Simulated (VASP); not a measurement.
# Ge (Fd-3m) in VASP: single point with PBE

Aim: the single point of Ge with PBE.

Everything below comes from runs of VASP 6.6.1. Logs are shortened: lines on timing, memory, paths and dates and some standing lists are left out, and cuts for length are marked.

## 1. The cell of the first run

Symmetry: Fd-3m, No. 227, cubic system. Conventional cell: a = 5.658 Å, b = 5.658 Å, c = 5.658 Å, α = 90.00°, β = 90.00°, γ = 90.00°. Within 3.2 Å of Ge (site symmetry -43m) lie 4 Ge at 2.45 Å.

## 2. Single point, PBE

POSCAR reads:

```
Ge
1.0
    0.0000000000      2.8289100000      2.8289100000
    2.8289100000      0.0000000000      2.8289100000
    2.8289100000      2.8289100000      0.0000000000
Ge
2
Direct
    0.0000000000      0.0000000000      0.0000000000
    0.2500000000      0.2500000000      0.2500000000
```

INCAR.step1 reads:

```
ALGO = Normal ; EDIFF = 1E-6
ENCUT = 410 ; GGA = PE
GGA_COMPAT = False ; ISIF = 2
ISMEAR = 0 ; LASPH = True
LCHARG = True ; LORBIT = 11
LREAL = False ; LWAVE = False
NBANDS = 21 ; NEDOS = 2001
NELM = 120 ; PREC = Accurate
SIGMA = 0.01
```

KPOINTS.step1 reads:

```
k-points
0
Gamma
  6 6 6
```

INCAR.step2 reads:

```
ALGO = Normal ; EDIFF = 1E-6
ENCUT = 410 ; GGA = PE
GGA_COMPAT = False ; ICHARG = 11
ISIF = 2 ; ISMEAR = -5
LASPH = True ; LCHARG = False
LORBIT = 11 ; LREAL = False
LWAVE = False ; NBANDS = 21
NEDOS = 1001 ; NELM = 120
PREC = Accurate ; SIGMA = 0.01
```

KPOINTS.step2 reads:

```
k-points
0
Gamma
  9 9 9
```

Potentials or basis: VASP PAW PBE potentials, release 64 (Ge_d).

Started as:

```
$ cat potpaw_PBE.64/Ge_d/POTCAR > POTCAR
$ cp INCAR.step1 INCAR
$ cp KPOINTS.step1 KPOINTS
$ mpirun -np 1 vasp_std > vasp.out
$ cp INCAR.step2 INCAR
$ cp KPOINTS.step2 KPOINTS
$ mpirun -np 1 vasp_std > vasp.out
```

OUTCAR:

```text
EDIFF = 1E-6
   ENCUT = 410
   GGA = PE
   ICHARG = 11
   ISIF = 2
   ISMEAR = -5
   LASPH = True
   LORBIT = 11
   LREAL = False
   NELM = 120
   PREC = Accurate

 ion  position               nearest neighbor table
   1  0.000  0.000  0.000-   2 2.45   2 2.45   2 2.45   2 2.45
   2  0.250  0.250  0.250-   1 2.45   1 2.45   1 2.45   1 2.45

  LATTYP: Found a face centered cubic cell.
 ALAT       =     5.6578200000

  Lattice vectors:

 A1 = (   0.0000000000,   2.8289100000,   2.8289100000)
 A2 = (   2.8289100000,   0.0000000000,   2.8289100000)
 A3 = (   2.8289100000,   2.8289100000,   0.0000000000)

Analysis of symmetry for initial positions (statically):
=====================================================================
 Subroutine PRICEL returns:
 Original cell was already a primitive cell.

 Routine SETGRP: Setting up the symmetry group for a
 face centered cubic supercell.

 Subroutine GETGRP returns: Found 48 space group operations
 (whereof 24 operations were pure point group operations)
 out of a pool of 48 trial point group operations.

The static configuration has the point symmetry T_d .
 The point group associated with its full space group is O_h .

Analysis of symmetry for dynamics (positions and initial velocities):
=====================================================================
 Subroutine PRICEL returns:
 Original cell was already a primitive cell.

 Routine SETGRP: Setting up the symmetry group for a
 face centered cubic supercell.

 Subroutine GETGRP returns: Found 48 space group operations
 (whereof 24 operations were pure point group operations)
 out of a pool of 48 trial point group operations.

The dynamic configuration has the point symmetry T_d .
 The point group associated with its full space group is O_h .

 Subroutine INISYM returns: Found 48 space group operations
 (whereof 24 operations are pure point group operations),
 and found     1 'primitive' translations

----------------------------------------------------------------------------------------

                                     Primitive cell

  volume of cell :      45.2780

  direct lattice vectors                    reciprocal lattice vectors
     0.000000000  2.828910000  2.828910000    -0.176746521  0.176746521  0.176746521
     2.828910000  0.000000000  2.828910000     0.176746521 -0.176746521  0.176746521
     2.828910000  2.828910000  0.000000000     0.176746521  0.176746521 -0.176746521

  length of vectors
     4.000682889  4.000682889  4.000682889     0.306133954  0.306133954  0.306133954

  position of ions in fractional coordinates (direct lattice)
     0.000000000  0.000000000  0.000000000
     0.250000000  0.250000000  0.250000000

  ion indices of the primitive-cell ions
   primitive index   ion index
                 1           1
                 2           2

----------------------------------------------------------------------------------------

 KPOINTS: k-points

Automatic generation of k-mesh.
 Grid dimensions read from file:
 generate k-points for:    9    9    9

 Generating k-lattice:

  Cartesian coordinates                     Fractional coordinates (reciprocal lattice)
    -0.019638502  0.019638502  0.019638502     0.111111111  0.000000000  0.000000000
     0.019638502 -0.019638502  0.019638502     0.000000000  0.111111111  0.000000000
     0.019638502  0.019638502 -0.019638502     0.000000000  0.000000000  0.111111111

  Length of vectors
     0.034014884  0.034014884  0.034014884

  Shift w.r.t. Gamma in fractional coordinates (k-lattice)
     0.000000000  0.000000000  0.000000000

 TETIRR: Found    115 inequivalent tetrahedra from     4374

 Subroutine IBZKPT returns following result:
 ===========================================

 Found     35 irreducible k-points:

 Following reciprocal coordinates:
            Coordinates               Weight
  0.000000  0.000000  0.000000      1.000000
  0.111111  0.000000  0.000000      8.000000
  0.222222  0.000000  0.000000      8.000000
  0.333333  0.000000  0.000000      8.000000
  0.444444  0.000000  0.000000      8.000000
  0.111111  0.111111  0.000000      6.000000
[... 16 lines left out ...]
 -0.333333  0.333333  0.000000     12.000000
  0.444444  0.444444  0.000000      6.000000
 [... further k-points ...]
   k-points           NKPTS =     35   k-points in BZ     NKDIM =     35   number of bands    NBANDS=     21
   number of dos      NEDOS =   1001   number of ions     NIONS =      2
   total plane-waves  NPLWV =  21952
   dimension x,y,z NGX =    28 NGY =   28 NGZ =   28
   dimension x,y,z NGXF=    56 NGYF=   56 NGZF=   56
   ions per type =               2
   NGX,Y,Z   is equivalent  to a cutoff of  11.64, 11.64, 11.64 a.u.
   NGXF,Y,Z  is equivalent  to a cutoff of  23.27, 23.27, 23.27 a.u.
 SYSTEM =  unknown system
   PREC   = accura    normal or accurate (medium, high low for compatibility)
   ISTART =      0    job   : 0-new  1-cont  2-samecut
   ICHARG =     11    charge: 1-file 2-atom 10-const
   ISPIN  =      1    spin polarized calculation?
   LNONCOLLINEAR =      F non collinear calculations
   LSORBIT =      F    spin-orbit coupling
   LASPH  =      T    aspherical Exc in radial PAW
   ENCUT  =  410.0 eV  30.13 Ry    5.49 a.u.   6.61  6.61  6.61*2*pi/ulx,y,z
   NELM   =    120;   NELMIN=  2; NELMDL=  0     # of ELM steps
   EDIFF  = 0.1E-05   stopping-criterion for ELM
   LREAL  =      F    real-space projection
   EDIFFG = 0.1E-04   stopping-criterion for IOM
   NSW    =      0    number of steps for IOM
   IBRION =     -1    ionic relax: 0-MD 1-quasi-New 2-CG
   NFREE  =      0    steps in history (QN), initial steepest desc. (CG)
   ISIF   =      2    stress and relaxation
   ISYM   =      2    0-nonsym 1-usesym 2-fastsym
   POTIM  = 0.5000    time-step for ionic-motion
   TEBEG  =    0.0;   TEEND  =   0.0 temperature during run
   PSTRESS=    0.0 pullay stress
   NELECT =      28.0000    total number of electrons
   NUPDOWN=      -1.0000    fix difference up-down
   EMIN   =  10.00;   EMAX   =-10.00  energy-range for DOS
   EFERMI =   0.00;   METHOD = LEGACY
   ISMEAR =    -5;   SIGMA  =   0.01  broadening in eV -4-tet -1-fermi 0-gaus
   EFERMI_NEDOS =   21; number of points for ismear=-14 and -15
   IALGO  =     38    algorithm
   IMIX   =      4    mixing-type and parameters
     AMIX     =   0.40;   BMIX     =  1.00
     AMIX_MAG =   1.60;   BMIX_MAG =  1.00
  volume/ion in A,a.u.               =      22.64       152.78
  Fermi-wavevector in a.u.,A,eV,Ry     =   1.394756  2.635708 26.468033  1.945346
  Thomas-Fermi vector in A             =   2.518275
   LORBIT       =     11    0 simple, 1 ext, 2 COOP (PROOUT), +10 PAW based schemes
   GGA     = PE    functional components
   LHFCALC =     F    Hartree Fock is set to
   AEXX    =    0.0000 exact exchange contribution
   IVDW    =     0    specifies the selected vdW correction
   LEPSILON=     F    determine dielectric tensor
   LRPA    =     F    only Hartree local field effects (RPA)
 non-spin polarized calculation
 Fermi weights with tetrahedron method with Bloechl corrections
  energy-cutoff  :      410.00
  volume of cell :       45.28
 maximum number of plane-waves:       881

 number of electron      27.9999983 magnetization

 Free energy of the ion-electron system (eV)
  ---------------------------------------------------
  ext. energy  EPLUGINS =         0.00000000
  ---------------------------------------------------
  free energy    TOTEN  =        -9.00547612 eV

  energy without entropy =       -9.00547612  energy(sigma->0) =       -9.00547612

 E-fermi :   5.0185     XC(G=0):  -9.9172

 val. band max:        4.9967455381   @ k =   0.0000   0.0000   0.0000
 cond. band min:       5.0344453773   @ k =   0.0000   0.0000   0.0000
 fundamental gap:      0.0376998392
 Fermi energy:         5.0185136017

 k-point     1 :       0.0000    0.0000    0.0000
  band No.  band energies     occupation
      1     -19.8094      2.00000
      2     -19.8094      2.00000
      3     -19.8094      2.00000
      4     -19.7736      2.00000
      5     -19.7736      2.00000
      6     -19.5638      2.00000
[... 13 lines left out ...]
     20      14.4787      0.00000
     21      14.4787      0.00000

 k-point     2 :       0.1111    0.0000    0.0000
  band No.  band energies     occupation
      1     -19.8165      2.00000
      2     -19.8165      2.00000
      3     -19.8077      2.00000
      4     -19.7642      2.00000
      5     -19.7642      2.00000
      6     -19.5736      2.00000
[... 13 lines left out ...]
     20      13.6810      0.00000
     21      13.6810      0.00000

 k-point     3 :       0.2222    0.0000    0.0000
  band No.  band energies     occupation
      1     -19.8260      2.00000
      2     -19.8260      2.00000
      3     -19.8024      2.00000
      4     -19.7484      2.00000
      5     -19.7484      2.00000
      6     -19.5862      2.00000
[... 13 lines left out ...]
     20      13.2639      0.00000
     21      13.2639      0.00000
[... 457 lines left out ...]
 k-point    23 :      -0.3333    0.3333    0.0000
  band No.  band energies     occupation
      1     -19.8613      2.00000
      2     -19.8447      2.00000
      3     -19.7556      2.00000
      4     -19.6852      2.00000
      5     -19.6789      2.00000
      6     -19.6659      2.00000
[... 13 lines left out ...]
     20      13.9302      0.00000
     21      18.5689      0.00000

 k-point    24 :       0.4444    0.4444    0.0000
  band No.  band energies     occupation
      1     -19.8422      2.00000
      2     -19.8422      2.00000
      3     -19.7770      2.00000
      4     -19.7366      2.00000
      5     -19.6781      2.00000
      6     -19.6392      2.00000
[... 13 lines left out ...]
     20      17.3538      0.00000
     21      17.8537      0.00000

 [... further k-points ...]

------------------------ aborting loop because EDIFF is reached ----------------------------------------

  FORCE on cell =-STRESS in cart. coord.  units (eV):
  Direction    XX          YY          ZZ          XY          YZ          ZX
  --------------------------------------------------------------------------------------
  -------------------------------------------------------------------------------------
  Total        0.7163605      0.7163605      0.7163605     -0.0000000      0.0000000     -0.0000000
  in kB       25.3486484     25.3486484     25.3486484     -0.0000000      0.0000000     -0.0000000
  external PRESSURE =      25.3486484 kB  Pullay stress =       0.0000000 kB

 VOLUME and BASIS-vectors are now :
 -----------------------------------------------------------------------------
  energy-cutoff  :      410.00
  volume of cell :       45.28
      direct lattice vectors                 reciprocal lattice vectors
     0.000000000  2.828910000  2.828910000    -0.176746521  0.176746521  0.176746521
     2.828910000  0.000000000  2.828910000     0.176746521 -0.176746521  0.176746521
     2.828910000  2.828910000  0.000000000     0.176746521  0.176746521 -0.176746521

 POSITION                                       TOTAL-FORCE (eV/Angst)
 -----------------------------------------------------------------------------------
      0.00000      0.00000      0.00000        -0.000000     -0.000000     -0.000000
      1.41446      1.41446      1.41446         0.000000      0.000000      0.000000
 -----------------------------------------------------------------------------------
    total drift:                                0.000000      0.000000     -0.000000

  FREE ENERGIE OF THE ION-ELECTRON SYSTEM (eV)
  ---------------------------------------------------
  free  energy   TOTEN  =        -9.0054761232 eV

  energy  without entropy=       -9.0054761232  energy(sigma->0) =       -9.00547612

 total charge

# of ion       s       p       d       tot
------------------------------------------
    1        1.128   1.267  10.024  12.418
    2        1.128   1.267  10.024  12.418
--------------------------------------------------
tot          2.257   2.533  20.047  24.837
```

It took 16 s on 1 thread of Intel Xeon 8481C, shared host; peak memory 0.15 GiB.

Results:

```yaml
Valence_electrons_inside_the_program's_atomic_spheres: Ge 12.42
```
